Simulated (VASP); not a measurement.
# PaCl3 (Pm-3m) in VASP: further runs

PaCl3 is run at these levels: PBE+U; tasks: single point.

Everything below comes from runs of VASP 6.6.1. Logs are shortened: lines on timing, memory, paths and dates and some standing lists are left out, and cuts for length are marked.

### Step 1. The cell of the first run

It takes space group Pm-3m (No. 221, cubic). Conventional cell: a = 5.972 Å, b = 5.972 Å, c = 5.972 Å, α = 90.00°, β = 90.00°, γ = 90.00°. Within 3.9 Å of Pa (site symmetry m-3m) lie 6 Cl at 2.99 Å. Cl (site symmetry 4/mmm) has 2 Pa at 2.99 Å within 3.9 Å.

### Step 2. Single point, PBE+U, collinear spin

INCAR reads:

```
ALGO = Normal ; EDIFF = 1E-7
ENCUT = 520 ; GGA = PE
ISIF = 2 ; ISMEAR = 0
ISPIN = 2 ; LASPH = True
LCHARG = False ; LDAU = True
LDAUJ = 0 0 ; LDAUL = 3 -1
LDAUPRINT = 1 ; LDAUTYPE = 2
LDAUU = 3 0 ; LMAXMIX = 6
LORBIT = 11 ; LREAL = False
LWAVE = False ; MAGMOM = 2 0 0 0
NBANDS = 29 ; NELM = 150
PREC = Accurate ; SIGMA = 0.05
```

KPOINTS reads:

```
k-points
0
Gamma
  4 4 4
```

POSCAR reads:

```
PaCl3
1.0
    5.9718304531      0.0000000000      0.0000000000
    0.0000000000      5.9718304531      0.0000000000
    0.0000000000      0.0000000000      5.9718304531
Pa Cl
1 3
Direct
    0.0000000000      0.0000000000      0.0000000000
    0.5000000000      0.0000000000      0.0000000000
    0.0000000000      0.0000000000      0.5000000000
    0.0000000000      0.5000000000      0.0000000000
```

Potentials or basis: VASP PAW PBE potentials, release 64 (Pa, Cl).

On the command line:

```console
> cat potpaw_PBE.64/Pa/POTCAR potpaw_PBE.64/Cl/POTCAR > POTCAR
> mpirun -np 1 vasp_std > vasp.out
```

OUTCAR:

```text
EDIFF = 1E-7
   ENCUT = 520
   GGA = PE
   ISIF = 2
   ISMEAR = 0
   ISPIN = 2
   LASPH = True
   LORBIT = 11
   LREAL = False
   NELM = 150
   PREC = Accurate

 ion  position               nearest neighbor table
   1  0.000  0.000  0.000-   2 2.99   3 2.99   4 2.99   3 2.99   4 2.99   2 2.99
   2  0.500  0.000  0.000-   1 2.99   1 2.99
   3  0.000  0.000  0.500-   1 2.99   1 2.99
   4  0.000  0.500  0.000-   1 2.99   1 2.99

  LATTYP: Found a simple cubic cell.
 ALAT       =     5.9718304531

  Lattice vectors:

 A1 = (   5.9718304531,   0.0000000000,   0.0000000000)
 A2 = (   0.0000000000,   5.9718304531,   0.0000000000)
 A3 = (   0.0000000000,   0.0000000000,   5.9718304531)

Analysis of symmetry for initial positions (statically):
=====================================================================
 Subroutine PRICEL returns:
 Original cell was already a primitive cell.

 Routine SETGRP: Setting up the symmetry group for a
 simple cubic supercell.

 Subroutine GETGRP returns: Found 48 space group operations
 (whereof 48 operations were pure point group operations)
 out of a pool of 48 trial point group operations.

The static configuration has the point symmetry O_h .

Analysis of symmetry for dynamics (positions and initial velocities):
=====================================================================
 Subroutine PRICEL returns:
 Original cell was already a primitive cell.

 Routine SETGRP: Setting up the symmetry group for a
 simple cubic supercell.

 Subroutine GETGRP returns: Found 48 space group operations
 (whereof 48 operations were pure point group operations)
 out of a pool of 48 trial point group operations.

The dynamic configuration has the point symmetry O_h .

Analysis of structural, dynamic, and magnetic symmetry:
=====================================================================
 Subroutine PRICEL returns:
 Original cell was already a primitive cell.

 Routine SETGRP: Setting up the symmetry group for a
 simple cubic supercell.

 Subroutine GETGRP returns: Found 48 space group operations
[... 173 lines left out ...]
  o =  0.6368  v =  0.6124  0.0000 -0.7906  0.0000 -0.0000 -0.0000  0.0000  0.0000  0.0000  0.0000  0.0000  0.0000  0.0000  0.0000      0.0000  0.0000  0.0000  0.0000  0.0000  0.0000  0.0000  0.0000  0.0000  0.0000  0.0000  0.0000  0.0000  0.0000
  o =  0.6368  v =  0.0000  0.0000 -0.0000 -0.0000  0.4320  0.8375  0.3346  0.0000  0.0000  0.0000  0.0000  0.0000  0.0000  0.0000      0.0000  0.0000  0.0000  0.0000  0.0000  0.0000  0.0000  0.0000  0.0000  0.0000  0.0000  0.0000  0.0000  0.0000

 number of electron      33.9999988 magnetization       1.9999999

 Free energy of the ion-electron system (eV)
  ---------------------------------------------------
  ext. energy  EPLUGINS =         0.00000000
  ---------------------------------------------------
  free energy    TOTEN  =       -19.29926754 eV

  energy without entropy =      -19.28058769  energy(sigma->0) =      -19.28992761

 E-fermi :   0.6363     XC(G=0):  -5.8747

 val. band max:        0.6329216897   @ k =   0.2500   0.2500   0.2500
 cond. band min:       0.6459483816   @ k =   0.2500   0.2500   0.0000
 fundamental gap:      0.0130266920
 Fermi energy:         0.6362859632

 spin component 1

 k-point     1 :       0.0000    0.0000    0.0000
  band No.  band energies     occupation
      1     -42.1097      1.00000
      2     -18.7931      1.00000
      3     -18.7931      1.00000
      4     -18.7931      1.00000
      5     -15.2984      1.00000
      6     -15.1870      1.00000
[... 309 lines left out ...]
     28       5.8279      0.00000
     29       5.8279      0.00000
 Fermi energy:         0.6362859632

 spin component 2

 k-point     1 :       0.0000    0.0000    0.0000
  band No.  band energies     occupation
      1     -40.9988      1.00000
      2     -18.0029      1.00000
      3     -18.0029      1.00000
      4     -18.0029      1.00000
      5     -15.3129      1.00000
      6     -15.2065      1.00000
[... 309 lines left out ...]
     28       6.0203      0.00000
     29       6.0203      0.00000

------------------------ aborting loop because EDIFF is reached ----------------------------------------

  FORCE on cell =-STRESS in cart. coord.  units (eV):
  Direction    XX          YY          ZZ          XY          YZ          ZX
  --------------------------------------------------------------------------------------
  -------------------------------------------------------------------------------------
  Total       -5.2464170     -5.2464170     -5.2464170      0.0000000      0.0000000      0.0000000
  in kB      -39.4685328    -39.4685328    -39.4685328      0.0000000      0.0000000      0.0000000
  external PRESSURE =     -39.4685328 kB  Pullay stress =       0.0000000 kB

 VOLUME and BASIS-vectors are now :
 -----------------------------------------------------------------------------
  energy-cutoff  :      520.00
  volume of cell :      212.97
      direct lattice vectors                 reciprocal lattice vectors
     5.971830453  0.000000000  0.000000000     0.167452845  0.000000000  0.000000000
     0.000000000  5.971830453  0.000000000     0.000000000  0.167452845  0.000000000
     0.000000000  0.000000000  5.971830453     0.000000000  0.000000000  0.167452845

 POSITION                                       TOTAL-FORCE (eV/Angst)
 -----------------------------------------------------------------------------------
      0.00000      0.00000      0.00000         0.000000      0.000000      0.000000
      2.98592      0.00000      0.00000         0.000000      0.000000      0.000000
      0.00000      0.00000      2.98592         0.000000      0.000000      0.000000
      0.00000      2.98592      0.00000         0.000000      0.000000      0.000000
 -----------------------------------------------------------------------------------
    total drift:                                0.000000      0.000000      0.000000

  FREE ENERGIE OF THE ION-ELECTRON SYSTEM (eV)
  ---------------------------------------------------
  free  energy   TOTEN  =       -19.2992675388 eV

  energy  without entropy=      -19.2805876897  energy(sigma->0) =      -19.28992761

 total charge

# of ion       s       p       d       f       tot
--------------------------------------------------
    1        2.061   5.768   0.390   1.997  10.216
    2        1.590   3.531   0.000   0.000   5.121
    3        1.590   3.531   0.000   0.000   5.121
    4        1.590   3.531   0.000   0.000   5.121
--------------------------------------------------
tot          6.830  16.362   0.390   1.997  25.579

 magnetization (x)

# of ion       s       p       d       f       tot
--------------------------------------------------
    1        0.014   0.024   0.031   1.898   1.967
    2       -0.001  -0.020   0.000   0.000  -0.021
    3       -0.001  -0.020   0.000   0.000  -0.021
    4       -0.001  -0.020   0.000   0.000  -0.021
--------------------------------------------------
tot          0.011  -0.035   0.031   1.898   1.905
```

OSZICAR:

```text
N       E                     dE             d eps       ncg     rms          rms(c)
DAV:   1     0.332219175331E+03    0.33222E+03   -0.12425E+04  1160   0.965E+02
DAV:   2     0.368161504543E+02   -0.29540E+03   -0.27591E+03  1543   0.220E+02
DAV:   3    -0.155086268230E+02   -0.52325E+02   -0.51423E+02  1507   0.105E+02
DAV:   4    -0.185127137963E+02   -0.30041E+01   -0.29875E+01  1770   0.286E+01
DAV:   5    -0.185846421343E+02   -0.71928E-01   -0.71747E-01  1871   0.362E+00    0.170E+01
DAV:   6    -0.185774056870E+02    0.72364E-02   -0.49057E+00  1356   0.749E+00    0.979E+00
DAV:   7    -0.188003162133E+02   -0.22291E+00   -0.13721E+00  1611   0.763E+00    0.523E+00
DAV:   8    -0.192690353201E+02   -0.46872E+00   -0.48956E-01  1582   0.412E+00    0.165E+00
DAV:   9    -0.192971991679E+02   -0.28164E-01   -0.93412E-02  1692   0.139E+00    0.772E-01
DAV:  10    -0.192969595387E+02    0.23963E-03   -0.15172E-02  1687   0.713E-01    0.298E-01
DAV:  11    -0.192987696561E+02   -0.18101E-02   -0.19156E-03  1830   0.276E-01    0.101E-01
DAV:  12    -0.192990941366E+02   -0.32448E-03   -0.27937E-04  1429   0.111E-01    0.660E-02
DAV:  13    -0.192992654999E+02   -0.17136E-03   -0.12378E-04  1348   0.656E-02    0.278E-02
DAV:  14    -0.192992702855E+02   -0.47855E-05   -0.39323E-05  1300   0.330E-02    0.900E-03
DAV:  15    -0.192992693833E+02    0.90223E-06   -0.41169E-06  1827   0.128E-02    0.487E-03
DAV:  16    -0.192992681581E+02    0.12251E-05   -0.54972E-07  1442   0.426E-03    0.206E-03
DAV:  17    -0.192992675300E+02    0.62816E-06   -0.29002E-07  1315   0.291E-03    0.750E-04
DAV:  18    -0.192992675388E+02   -0.87930E-08   -0.69485E-08  1038   0.179E-03
   1 F= -.19299268E+02 E0= -.19289928E+02  d E =-.186798E-01  mag=     2.0000
```

stdout:

```text
POSCAR found type information on POSCAR PaCl
 POSCAR found :  2 types and       4 ions
 scaLAPACK will be used
 LDA part: xc-table for (Slater+PW92), standard interpolation
 POSCAR, INCAR and KPOINTS ok, starting setup
 FFT: planning ... GRIDC
 FFT: planning ... GRID_SOFT
 FFT: planning ... GRID
 WAVECAR not read
 entering main loop
```

It took 2.4 min on 1 thread of Intel Xeon 6975P-C (Granite Rapids), shared host; peak memory 0.43 GiB.

What came out:

* Free energy: -19.2993 eV
* Pressure: -3.9 GPa
* Band gap on the k mesh: zero (filled and empty bands overlap)
* Net moment: 2.00 μB per cell
* Site moments: Pa +1.97; Cl -0.02 μB
* Valence electrons inside the program's atomic spheres: Pa 10.22; Cl 5.12

Eigenvalues of the final occupation matrices:
| site | spin | trace | eigenvalues |
| --- | --- | --- | --- |
| site 1 f | 1 | 1.96 | 0.00 0.02 0.02 0.02 0.64 0.64 0.64 |
| site 1 f | 2 | 0.05 | 0.00 0.00 0.00 0.00 0.01 0.01 0.01 |

Caveat: the cell stands under tension; spin-orbit coupling is left out, which moves the levels of the heavy elements.

### Step 3. Single point, PBE+U, collinear spin

This run uses another cell than the first one, of 44.56 Å³/atom.

INCAR reads:

```
PREC = Accurate
ENCUT = 520
EDIFF = 1E-6
ISMEAR = 0
SIGMA = 0.05
LREAL = F
LASPH = T
NELM = 150
ALGO = Normal
ISIF = 2
LWAVE = F
LCHARG = F
ISPIN = 2
MAGMOM = 1.91 0 0 0
LORBIT = 11
LMAXMIX = 6
LDAU = T
LDAUTYPE = 2
LDAUL = 3 -1
LDAUU = 3 0
LDAUJ = 0 0
LDAUPRINT = 1
GGA = PE
NBANDS = 29
```

KPOINTS reads:

```
regular mesh
0
Gamma
  4 4 4
```

POSCAR reads:

```
PaCl3
1.0
    5.6276909577      0.0000000000      0.0000000000
    0.0000000000      5.6276909577      0.0000000000
    0.0000000000      0.0000000000      5.6276909577
Pa Cl
1 3
Direct
    0.0000000000      0.0000000000      0.0000000000
    0.5000000000      0.0000000000      0.0000000000
    0.0000000000      0.0000000000      0.5000000000
    0.0000000000      0.5000000000      0.0000000000
```

Potentials or basis: VASP PAW PBE potentials, release 64 (Pa, Cl).

On the command line:

```console
> cat potpaw_PBE.64/Pa/POTCAR potpaw_PBE.64/Cl/POTCAR > POTCAR
> mpirun -np 1 vasp_std > vasp.out
```

OUTCAR:

```text
PREC = Accurate
   ENCUT = 520
   EDIFF = 1E-6
   ISMEAR = 0
   LREAL = F
   LASPH = T
   NELM = 150
   ISIF = 2
   ISPIN = 2
   LORBIT = 11
   GGA = PE

 ion  position               nearest neighbor table
   1  0.000  0.000  0.000-   2 2.81   3 2.81   4 2.81   3 2.81   4 2.81   2 2.81
   2  0.500  0.000  0.000-   1 2.81   1 2.81
   3  0.000  0.000  0.500-   1 2.81   1 2.81
   4  0.000  0.500  0.000-   1 2.81   1 2.81

  LATTYP: Found a simple cubic cell.
[... 897 lines left out ...]
      direct lattice vectors                 reciprocal lattice vectors
     5.627690958  0.000000000  0.000000000     0.177692771  0.000000000  0.000000000
     0.000000000  5.627690958  0.000000000     0.000000000  0.177692771  0.000000000
     0.000000000  0.000000000  5.627690958     0.000000000  0.000000000  0.177692771

 POSITION                                       TOTAL-FORCE (eV/Angst)
 -----------------------------------------------------------------------------------
      0.00000      0.00000      0.00000         0.000000      0.000000      0.000000
      2.81385      0.00000      0.00000         0.000000      0.000000      0.000000
      0.00000      0.00000      2.81385         0.000000      0.000000      0.000000
      0.00000      2.81385      0.00000         0.000000      0.000000      0.000000
 -----------------------------------------------------------------------------------
    total drift:                               -0.000000     -0.000000     -0.000000

  FREE ENERGIE OF THE ION-ELECTRON SYSTEM (eV)
  ---------------------------------------------------
  free  energy   TOTEN  =       -19.8737573272 eV

  energy  without entropy=      -19.8610537130  energy(sigma->0) =      -19.86740552

 total charge

# of ion       s       p       d       f       tot
--------------------------------------------------
    1        2.078   5.810   0.537   1.981  10.406
    2        1.592   3.561   0.000   0.000   5.153
    3        1.592   3.561   0.000   0.000   5.153
    4        1.592   3.561   0.000   0.000   5.153
--------------------------------------------------
tot          6.855  16.493   0.537   1.981  25.865

 magnetization (x)

# of ion       s       p       d       f       tot
--------------------------------------------------
    1        0.015   0.024   0.057   1.827   1.923
    2       -0.001  -0.023   0.000   0.000  -0.024
    3       -0.001  -0.023   0.000   0.000  -0.024
    4       -0.001  -0.023   0.000   0.000  -0.024
--------------------------------------------------
tot          0.011  -0.043   0.057   1.827   1.851
```

OSZICAR:

```text
N       E                     dE             d eps       ncg     rms          rms(c)
DAV:   1     0.339831105621E+03    0.33983E+03   -0.12612E+04  1160   0.978E+02
DAV:   2     0.353501305649E+02   -0.30448E+03   -0.28280E+03  1509   0.234E+02
[... 11 lines left out ...]
DAV:  14    -0.198737477871E+02   -0.18708E-03   -0.12626E-03  1808   0.220E-01    0.494E-02
DAV:  15    -0.198737718553E+02   -0.24068E-04   -0.15618E-04  1704   0.755E-02    0.291E-02
DAV:  16    -0.198737643479E+02    0.75074E-05   -0.13082E-05  1395   0.246E-02    0.185E-02
DAV:  17    -0.198737604280E+02    0.39199E-05   -0.94999E-06  1518   0.190E-02    0.553E-03
DAV:  18    -0.198737580629E+02    0.23651E-05   -0.20820E-06  1297   0.103E-02    0.382E-03
DAV:  19    -0.198737573272E+02    0.73572E-06   -0.98554E-07  1184   0.693E-03
   1 F= -.19873757E+02 E0= -.19867406E+02  d E =-.127036E-01  mag=     2.0000
```

It took 2.2 min on 1 thread of Intel Xeon 6975P-C (Granite Rapids), shared host; peak memory 0.34 GiB.

Results:

| Item | Value |
| --- | --- |
| Free energy | -19.8738 eV |
| Pressure | -0.9 GPa |
| Band gap on the k mesh | zero (filled and empty bands overlap) |
| Net moment | 2.00 μB per cell |
| Site moments | Pa +1.92; Cl -0.02 μB |
| Valence electrons inside the program's atomic spheres | Pa 10.41; Cl 5.15 |

Eigenvalues of the final occupation matrices:
```csv
site,spin,trace,eigenvalues
site 1 f,1,1.92,0.00 0.02 0.02 0.02 0.61 0.61 0.61
site 1 f,2,0.08,0.00 0.01 0.01 0.01 0.02 0.02 0.02
```

Caveat: spin-orbit coupling is left out, which moves the levels of the heavy elements.

The gap in the log of VASP goes by the Fermi energy; the results here count the filled bands.